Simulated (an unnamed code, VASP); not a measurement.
## One calculation of Ir, two programs

Contents of INCAR:

```
PREC = Accurate ; ENCUT = 600
EDIFF = 1E-7 ; ISMEAR = -1
SIGMA = 0.1 ; LREAL = False
LASPH = True ; NELM = 60
ALGO = Normal ; ISIF = 3
LWAVE = False ; LCHARG = False
GGA = B5 ; ALDAX = 1.0
AGGAX = 1.0 ; AGGAC = 1.0
ALDAC = 0.0 ; IBRION = 2
NSW = 80 ; EDIFFG = -0.01
```

File KPOINTS:

```
Automatic mesh
0
Gamma
  13 13 13
```

The input POSCAR:

```
Ir
1.0
    2.4815209647      0.0000000000      0.0000000000
    0.0000000000      2.4815209647      0.0000000000
    0.0000000000      0.0000000000      2.4815209647
Ir
1
Direct
    0.0000000000      0.0000000000      0.0000000000
```

Input for the unnamed code:

```yaml
crystal:
  lattice:
    - [2.4815209647, 0.0, 0.0]
    - [0.0, 2.4815209647, 0.0]
    - [0.0, 0.0, 2.4815209647]
  atoms:
    - { symbol: Ir, position: [0.0, 0.0, 0.0] }
hamiltonian:
  xc: blyp
  pseudopotentials:
    kind: paw
    paw:
      Ir: "pseudopotentials/Ir.paw"
basis:
  ecutwfc: 420
  fft_grid_basis: typed
kpoints:
  mp_grid: { grid: [13, 13, 13], shift: [0, 0, 0] }
magnetization:
  spin_polarized: false
scf:
  occupations: { method: fermi_dirac, width: 0.1 }
relax:
  max_steps: 60
  f_tol: 0.01
  cell: {}
```

Alike in both runs: task relaxation of cell and atoms; functional BLYP; k mesh 13 × 13 × 13; occupations fermi-dirac, width 0.1 eV; no spin polarisation.

|  | VASP | unnamed code |
| --- | --- | --- |
| version | VASP 6.6.1 | unnamed code |
| potentials or method | VASP PAW PBE potentials, release 64 (Ir), cutoff 600 eV | plane waves (420 eV) with PAW, scalar-relativistic |
| valence electrons in the cell | 9 | 17 |

|  | VASP | unnamed code | unnamed code less VASP |
| --- | --- | --- | --- |
| relaxed volume (Å³/atom) | 18.06 | 17.93 | -0.132 |
| relaxed cell length with the largest relative difference (Å) | 2.624 | 2.617 | -0.0064 |

VASP's potentials were made for PBE, not for BLYP. VASP's potentials hold 9 valence electrons a cell and the unnamed code's 17, so a difference there can come from the potentials and not from the codes.

Neither program's run includes spin-orbit coupling. Noted on VASP's run: the volume moved by over 15 %.

How long it took:

|  | unnamed code | VASP |
| --- | --- | --- |
| wall time | 2.9 s | not given |
| run on | 2 threads | 1 core |
| processor | Arm Neoverse V2 | Intel Xeon 8259CL |
| launch command | not recorded | `mpirun -np 1 vasp_std > vasp.out` |

Each run was timed once on a shared host, so it is rough. The unnamed code's time covers its whole relaxation, of 7 steps. The unnamed code was a development build. These times show the scale of the cost.
